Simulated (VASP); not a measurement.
Set up this calculation in VASP 6.6.1, as the native input.

- Task: relaxation of cell and atoms
- Functional: PBE
- Potentials or basis: VASP PAW PBE potentials, release 64 (Pr_3, Os, C), 4f in core
- Cutoff: 600 eV
- k mesh: 12 × 12 × 4
- Occupations: gaussian, width 0.1 eV
- Spin: no spin polarisation
- Dipole correction: no
- Further INCAR settings: ALGO = Normal; EDIFF = 1e-07; IBRION = 2; EDIFFG = -0.01; NSW = 100; ISIF = 3

The structure of PrOs2C lies in POSCAR:

```
PrOs2C
1.0
    3.9477419752      0.0000000000      0.0000000000
   -1.9738709876      3.4188448381      0.0000000000
    0.0000000000      0.0000000000     10.9943695410
Pr Os C
2 4 2
Direct
    0.3333333333      0.6666666667      0.2500000000
    0.6666666667      0.3333333333      0.7500000000
    0.3333333333      0.6666666667      0.9637135241
    0.6666666667      0.3333333333      0.0362864759
    0.6666666667      0.3333333333      0.4637135241
    0.3333333333      0.6666666667      0.5362864759
    0.0000000000      0.0000000000      0.5000000000
    0.0000000000      0.0000000000      0.0000000000
```

The cell was generated, and may not be a known phase.

The input as run:

INCAR

```
  ALGO = Normal
  EDIFF = 1E-7
  EDIFFG = -0.01
  ENCUT = 600
  GGA = PE
  GGA_COMPAT = F
  IBRION = 2
  ISIF = 3
  ISMEAR = 0
  LASPH = T
  LCHARG = F
  LMAXMIX = 6
  LREAL = F
  LWAVE = F
  NELM = 200
  NELMIN = 4
  NSW = 100
  PREC = Accurate
  SIGMA = 0.1
```

KPOINTS

```
k-points
0
Gamma
  12 12 4
```

Potentials or basis: VASP PAW PBE potentials, release 64 (Pr_3, Os, C), 4f in core.

Command:

```sh
$ cat potpaw_PBE.64/Pr_3/POTCAR potpaw_PBE.64/Os/POTCAR potpaw_PBE.64/C/POTCAR > POTCAR
$ mpirun -np 1 vasp_std > vasp.out
```

It gave:

```yaml
Relaxed_volume: 18.57 Å³/atom
Relaxed_cell: a = 3.946 Å, b = 3.946 Å, c = 11.014 Å, α = 90.00°, β = 90.00°, γ = 120.00°
Space_group_after_relaxing_to_0.1_Å: P6_3/mmc (No. 194)
Energy_gained_by_relaxing: 0.5 meV/atom
Ionic_steps: 5
Pressure_after_relaxing: 0.0 GPa
Band_gap_on_the_k_mesh: zero (bands 31 and 32 overlap by 1.46 eV)
```

Caveat: spin-orbit coupling is left out, which moves the levels of the heavy elements; the 4f electrons are frozen in the core, so they carry no moment and show no levels.

It took 12 min on 1 thread of Intel(R) Xeon(R) 6975P-C (Granite Rapids), with other jobs on the host, peak memory 0.56 GiB.
